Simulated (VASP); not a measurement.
Set up this calculation in VASP 6.6.1, as the native input.

```
Task                   : single point
Functional             : PBE
Potentials or basis    : VASP PAW PBE potentials, release 64 (Ni, Si)
Cutoff                 : 520 eV
k mesh                 : 15 × 15 × 15
Occupations            : fermi-dirac, width 0.1 eV
Spin                   : no spin polarisation
Dipole correction      : no
Further INCAR settings : ALGO = Normal; EDIFF = 1e-06; NBANDS = 16
```

The structure of Si2Ni (MoSi2 type) lies in POSCAR:

```
Si2Ni
1.0
   -1.6554647372      1.6554647372      3.5184678332
    1.6554647372     -1.6554647372      3.5184678332
    1.6554647372      1.6554647372     -3.5184678332
Ni Si
1 2
Direct
    0.0000000000      0.0000000000      0.0000000000
    0.3321079378      0.3321079378      0.0000000000
   -0.3321079378     -0.3321079378      0.0000000000
```

These files were run (other wordings do the same):

INCAR

```
PREC = Accurate
ENCUT = 520
EDIFF = 1E-6
ISMEAR = -1
SIGMA = 0.1
LREAL = False
LASPH = True
NELM = 60
ALGO = Normal
ISIF = 2
LWAVE = False
LCHARG = True
GGA = PE
LELF = True
LVHAR = True
NBANDS = 16
```

KPOINTS

```
regular mesh
0
Gamma
  15 15 15
```

Potentials or basis: VASP PAW PBE potentials, release 64 (Ni, Si).

Command:

```console
$ cat potpaw_PBE.64/Ni/POTCAR potpaw_PBE.64/Si/POTCAR > POTCAR
$ mpirun -np 1 vasp_std > vasp.out
```

It gave:

* Pressure: 0.1 GPa
* Band gap on the k mesh: zero (bands 9 and 10 overlap by 2.23 eV)

Run time: 2.7 min on 1 thread of Intel(R) Xeon(R) Platinum 8375C CPU @ 2.90GHz (Ice Lake), with other jobs on the host, peak memory 0.31 GiB.
